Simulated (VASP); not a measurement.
# Co (P6_3/mmc) in VASP: relaxation of cell and atoms with PBEsol

Aim: the relaxation of cell and atoms of Co with PBEsol.

Program: VASP 6.6.1. These are calculated values, not measurements. Logs are shortened: lines on timing, memory, paths and dates and some standing lists are left out, and cuts for length are marked.

## (1) The cell of the first run

Symmetry: P6_3/mmc, No. 194, hexagonal system. Conventional cell: a = 2.510 Å, b = 2.510 Å, c = 4.071 Å, α = 90.00°, β = 90.00°, γ = 120.00°. Within 3.3 Å of Co (site symmetry -6m2) lie 12 Co at 2.50 to 2.51 Å.

## (2) Relaxation of cell and atoms, PBEsol

INCAR reads:

```
SYSTEM = Co
PREC = Accurate
ENCUT = 600
EDIFF = 1E-7
ISMEAR = 1
SIGMA = 0.1
LREAL = .FALSE.
LASPH = .TRUE.
NELM = 120
ALGO = Normal
ISIF = 3
LWAVE = .FALSE.
LCHARG = .FALSE.
GGA = PS
IBRION = 2
NSW = 60
EDIFFG = -0.005
GGA_COMPAT = .FALSE.
NELMIN = 4
```

KPOINTS reads:

```
regular mesh
0
G
  25 25 13
  0 0 0
```

POSCAR reads:

```
Co
1.0
    2.5100000000      0.0000000000      0.0000000000
   -1.2550000000      2.1737237630      0.0000000000
    0.0000000000      0.0000000000      4.0712200000
Co
2
Direct
    0.0000000000      0.0000000000      0.0000000000
    0.3333333333      0.6666666667      0.5000000000
```

Potentials or basis: VASP PAW PBE potentials, release 64 (Co).

On the command line:

```console
$ cat potpaw_PBE.64/Co/POTCAR > POTCAR
$ mpirun -np 1 vasp_std > vasp.out
```

OUTCAR:

```text
SYSTEM = Co
   PREC = Accurate
   ENCUT = 600
   EDIFF = 1E-7
   ISMEAR = 1
   LREAL = .FALSE.
   LASPH = .TRUE.
   NELM = 120
   ISIF = 3
   GGA = PS
   IBRION = 2
   NSW = 60
   EDIFFG = -0.005
   NELMIN = 4

 ion  position               nearest neighbor table
   1  0.000  0.000  0.000-   2 2.50   2 2.50   2 2.50   2 2.50   2 2.50   2 2.50
   2  0.333  0.667  0.500-   1 2.50   1 2.50   1 2.50   1 2.50   1 2.50   1 2.50

  LATTYP: Found a hexagonal cell.
 ALAT       =     2.5100000000
 C/A-ratio  =     1.6220000000

  Lattice vectors:

 A1 = (   2.5100000000,   0.0000000000,   0.0000000000)
 A2 = (  -1.2550000000,   2.1737237630,   0.0000000000)
 A3 = (   0.0000000000,   0.0000000000,   4.0712200000)

Analysis of symmetry for initial positions (statically):
=====================================================================
 Subroutine PRICEL returns:
 Original cell was already a primitive cell.

 Routine SETGRP: Setting up the symmetry group for a
 hexagonal supercell.

 Subroutine GETGRP returns: Found 24 space group operations
 (whereof 12 operations were pure point group operations)
 out of a pool of 24 trial point group operations.

The static configuration has the point symmetry D_3h.
 The point group associated with its full space group is D_6h.

Analysis of symmetry for dynamics (positions and initial velocities):
=====================================================================
 Subroutine PRICEL returns:
 Original cell was already a primitive cell.

 Routine SETGRP: Setting up the symmetry group for a
 hexagonal supercell.

 Subroutine GETGRP returns: Found 24 space group operations
 (whereof 12 operations were pure point group operations)
 out of a pool of 24 trial point group operations.

The dynamic configuration has the point symmetry D_3h.
 The point group associated with its full space group is D_6h.

 Subroutine INISYM returns: Found 24 space group operations
 (whereof 12 operations are pure point group operations),
 and found     1 'primitive' translations

----------------------------------------------------------------------------------------

                                     Primitive cell

  volume of cell :      22.2128

  direct lattice vectors                    reciprocal lattice vectors
     2.510000000  0.000000000  0.000000000     0.398406375  0.230020028  0.000000000
    -1.255000000  2.173723763  0.000000000     0.000000000  0.460040055  0.000000000
     0.000000000  0.000000000  4.071220000     0.000000000  0.000000000  0.245626618

  length of vectors
     2.510000000  2.510000000  4.071220000     0.460040055  0.460040055  0.245626618

  position of ions in fractional coordinates (direct lattice)
     0.000000000  0.000000000  0.000000000
     0.333333333  0.666666667  0.500000000

  ion indices of the primitive-cell ions
   primitive index   ion index
                 1           1
                 2           2

----------------------------------------------------------------------------------------

 KPOINTS: regular mesh

Automatic generation of k-mesh.
 Grid dimensions read from file:
 generate k-points for:   25   25   13

 Generating k-lattice:

  Cartesian coordinates                     Fractional coordinates (reciprocal lattice)
     0.015936255  0.009200801  0.000000000     0.040000000  0.000000000  0.000000000
     0.000000000  0.018401602  0.000000000     0.000000000  0.040000000  0.000000000
     0.000000000  0.000000000  0.018894355     0.000000000  0.000000000  0.076923077

  Length of vectors
     0.018401602  0.018401602  0.018894355

  Shift w.r.t. Gamma in fractional coordinates (k-lattice)
     0.000000000  0.000000000  0.000000000

 Subroutine IBZKPT returns following result:
 ===========================================

 Found    455 irreducible k-points:

 Following reciprocal coordinates:
            Coordinates               Weight
  0.000000  0.000000  0.000000      1.000000
  0.040000 -0.000000  0.000000      6.000000
  0.080000 -0.000000  0.000000      6.000000
  0.120000 -0.000000  0.000000      6.000000
  0.160000 -0.000000  0.000000      6.000000
  0.200000 -0.000000  0.000000      6.000000
[... 16 lines left out ...]
  0.400000  0.040000  0.000000     12.000000
  0.440000  0.040000  0.000000     12.000000
 [... further k-points ...]
   k-points           NKPTS =    455   k-points in BZ     NKDIM =    455   number of bands    NBANDS=     13
   number of dos      NEDOS =    301   number of ions     NIONS =      2
   total plane-waves  NPLWV =  14400
   dimension x,y,z NGX =    20 NGY =   20 NGZ =   36
   dimension x,y,z NGXF=    40 NGYF=   40 NGZF=   72
   ions per type =               2
   NGX,Y,Z   is equivalent  to a cutoff of  13.25, 13.25, 14.70 a.u.
   NGXF,Y,Z  is equivalent  to a cutoff of  26.49, 26.49, 29.40 a.u.
 SYSTEM =  Co
   PREC   = accura    normal or accurate (medium, high low for compatibility)
   ISTART =      0    job   : 0-new  1-cont  2-samecut
   ICHARG =      2    charge: 1-file 2-atom 10-const
   ISPIN  =      1    spin polarized calculation?
   LNONCOLLINEAR =      F non collinear calculations
   LSORBIT =      F    spin-orbit coupling
   LASPH  =      T    aspherical Exc in radial PAW
   ENCUT  =  600.0 eV  44.10 Ry    6.64 a.u.   5.01  5.01  8.13*2*pi/ulx,y,z
   NELM   =    120;   NELMIN=  4; NELMDL= -5     # of ELM steps
   EDIFF  = 0.1E-06   stopping-criterion for ELM
   LREAL  =      F    real-space projection
   EDIFFG = -.5E-02   stopping-criterion for IOM
   NSW    =     60    number of steps for IOM
   IBRION =      2    ionic relax: 0-MD 1-quasi-New 2-CG
   NFREE  =      1    steps in history (QN), initial steepest desc. (CG)
   ISIF   =      3    stress and relaxation
   ISYM   =      2    0-nonsym 1-usesym 2-fastsym
   POTIM  = 0.5000    time-step for ionic-motion
   TEBEG  =    0.0;   TEEND  =   0.0 temperature during run
   PSTRESS=    0.0 pullay stress
   NELECT =      18.0000    total number of electrons
   NUPDOWN=      -1.0000    fix difference up-down
   EMIN   =  10.00;   EMAX   =-10.00  energy-range for DOS
   EFERMI =   0.00;   METHOD = LEGACY
   ISMEAR =     1;   SIGMA  =   0.10  broadening in eV -4-tet -1-fermi 0-gaus
   EFERMI_NEDOS =   21; number of points for ismear=-14 and -15
   IALGO  =     38    algorithm
   IMIX   =      4    mixing-type and parameters
     AMIX     =   0.40;   BMIX     =  1.00
     AMIX_MAG =   1.60;   BMIX_MAG =  1.00
  volume/ion in A,a.u.               =      11.11        74.95
  Fermi-wavevector in a.u.,A,eV,Ry     =   1.526270  2.884233 31.694785  2.329501
  Thomas-Fermi vector in A             =   2.634327
   LORBIT       =      0    0 simple, 1 ext, 2 COOP (PROOUT), +10 PAW based schemes
   GGA     = PS    functional components
   LHFCALC =     F    Hartree Fock is set to
   AEXX    =    0.0000 exact exchange contribution
   IVDW    =     0    specifies the selected vdW correction
   LEPSILON=     F    determine dielectric tensor
   LRPA    =     F    only Hartree local field effects (RPA)
 conjugate gradient relaxation of ions
 non-spin polarized calculation
 Methfessel and Paxton  Order N= 1 SIGMA  =   0.10
  energy-cutoff  :      600.00
  volume of cell :       22.21
 maximum number of plane-waves:       766
 NGX is ok and might be reduce to    20

--------------------------------------- Ionic step        1  -------------------------------------------

 number of electron      18.0000003 magnetization

 Free energy of the ion-electron system (eV)
  ---------------------------------------------------
  ext. energy  EPLUGINS =         0.00000000
  ---------------------------------------------------
  free energy    TOTEN  =       -14.90685328 eV

  energy without entropy =      -14.90773297  energy(sigma->0) =      -14.90714651

 E-fermi :   9.6447     XC(G=0): -13.4581

 val. band max:        9.6441439950   @ k =   0.2800   0.1200   0.1538
 cond. band min:       9.6454980148   @ k =   0.3600   0.0400   0.1538
 fundamental gap:      0.0013540199
 Fermi energy:         9.6447261099

 k-point     1 :       0.0000    0.0000    0.0000
  band No.  band energies     occupation
      1       0.9241      2.00000
      2       5.1359      2.00000
      3       7.8738      2.00000
      4       7.9339      2.00000
      5       7.9339      2.00000
      6       8.2539      2.00000
      7       8.2539      2.00000
      8       8.6229      2.00000
      9       8.6229      2.00000
     10       9.5743      1.92295
     11       9.7270      0.00888
     12       9.7270      0.00888
     13      16.2550      0.00000
[... 354 lines left out ...]
  band No.  band energies     occupation
      1       5.4303      2.00000
      2       5.7312      2.00000
      3       5.9696      2.00000
      4       7.5079      2.00000
      5       7.7785      2.00000
      6       7.9372      2.00000
      7       8.2614      2.00000
      8       9.8422     -0.01734
      9       9.9418     -0.00022
     10       9.9529     -0.00012
     11      11.1671     -0.00000
     12      13.8956      0.00000
     13      19.0342      0.00000

 [... further k-points ...]

------------------------ aborting loop because EDIFF is reached ----------------------------------------

  FORCE on cell =-STRESS in cart. coord.  units (eV):
  Direction    XX          YY          ZZ          XY          YZ          ZX
  --------------------------------------------------------------------------------------
  -------------------------------------------------------------------------------------
  Total       -3.4997309     -3.4997309     -3.7242427      0.0000000      0.0000000      0.0000000
  in kB     -252.4309391   -252.4309390   -268.6246796      0.0000000      0.0000000      0.0000000
  external PRESSURE =    -257.8288525 kB  Pullay stress =       0.0000000 kB
[... 239 lines left out ...]
--------------------------------------- Ionic step        8  -------------------------------------------

 number of electron      18.0000002 magnetization

 Free energy of the ion-electron system (eV)
  ---------------------------------------------------
  ext. energy  EPLUGINS =         0.00000000
  ---------------------------------------------------
  free energy    TOTEN  =       -15.13313164 eV

  energy without entropy =      -15.13382312  energy(sigma->0) =      -15.13336213

 E-fermi :  11.5104     XC(G=0): -14.1762

 val. band max:       11.5097492359   @ k =   0.3200   0.1200   0.3846
 cond. band min:      11.5108845193   @ k =   0.2400   0.2000   0.3846
 fundamental gap:      0.0011352835
 Fermi energy:        11.5103668706

 k-point     1 :       0.0000    0.0000    0.0000
  band No.  band energies     occupation
      1       1.9706      2.00000
      2       6.2735      2.00000
      3       9.4229      2.00000
      4       9.4576      2.00000
      5       9.4576      2.00000
      6       9.8528      2.00000
      7       9.8528      2.00000
      8      10.2628      2.00000
      9      10.2628      2.00000
     10      11.3397      2.03651
     11      11.6035     -0.03287
     12      11.6035     -0.03287
     13      19.1795      0.00000
[... 354 lines left out ...]
  band No.  band energies     occupation
      1       6.6396      2.00000
      2       6.8692      2.00000
      3       7.1221      2.00000
      4       8.9839      2.00000
      5       9.2480      2.00000
      6       9.4830      2.00000
      7       9.8773      2.00000
      8      11.7354     -0.00655
      9      11.8732     -0.00000
     10      11.8779     -0.00000
     11      13.2440     -0.00000
     12      16.2871      0.00000
     13      21.7969      0.00000

 [... further k-points ...]

------------------------ aborting loop because EDIFF is reached ----------------------------------------

  FORCE on cell =-STRESS in cart. coord.  units (eV):
  Direction    XX          YY          ZZ          XY          YZ          ZX
  --------------------------------------------------------------------------------------
  -------------------------------------------------------------------------------------
  Total        0.0034167      0.0034167      0.0095089      0.0000000      0.0000000      0.0000000
  in kB        0.2777115      0.2777115      0.7728809      0.0000000      0.0000000      0.0000000
  external PRESSURE =       0.4427679 kB  Pullay stress =       0.0000000 kB
[... 17 lines left out ...]
  FREE ENERGIE OF THE ION-ELECTRON SYSTEM (eV)
  ---------------------------------------------------
  free  energy   TOTEN  =       -15.1331316376 eV

  energy  without entropy=      -15.1338231156  energy(sigma->0) =      -15.13336213

 reached required accuracy - stopping structural energy minimisation
```

Run time: 16 min. Hardware: 1 thread of Oxide Virtual Turin-like, shared host; peak memory 0.24 GiB.

What came out:

| Quantity | Value |
| --- | --- |
| Free energy | -15.1331 eV |
| Relaxed volume | 9.86 Å³/atom |
| Relaxed cell | a = 2.416 Å, b = 2.416 Å, c = 3.899 Å, α = 90.00°, β = 90.00°, γ = 120.00° |
| Space group after relaxing (to 0.1 Å) | P6_3/mmc (No. 194) |
| Energy gained by relaxing | 113.1 meV/atom |
| Ionic steps | 8 |
| Pressure after relaxing | 0.0 GPa |
| Band gap on the k mesh | zero (bands 9 and 10 overlap by 1.66 eV) |

The path:
```csv
step,energy change (eV),largest force (eV/Å),pressure (GPa),volume (Å³)
1,0.0000,0.0000,-25.78,22.21
2,0.2392,0.0000,62.29,16.95
3,-0.2258,0.0000,-1.22,19.80
4,-0.2262,0.0000,-0.25,19.73
5,-0.2261,0.0000,0.44,19.68
6,-0.2262,0.0000,-0.56,19.75
7,-0.2263,0.0000,-0.16,19.73
8,-0.2263,0.0000,0.04,19.71
```

Final structure:
```
CELL_PARAMETERS angstrom
2.41625 0.00000 0.00000
-1.20812 2.09253 0.00000
0.00000 0.00000 3.89863
ATOMIC_POSITIONS crystal
Co 0.00000 0.00000 0.00000
Co 0.33333 0.66667 0.50000
```

Caveat: the PAW data sets were made with another functional, which shifts forces and pressure a little; the run has no spin polarisation.
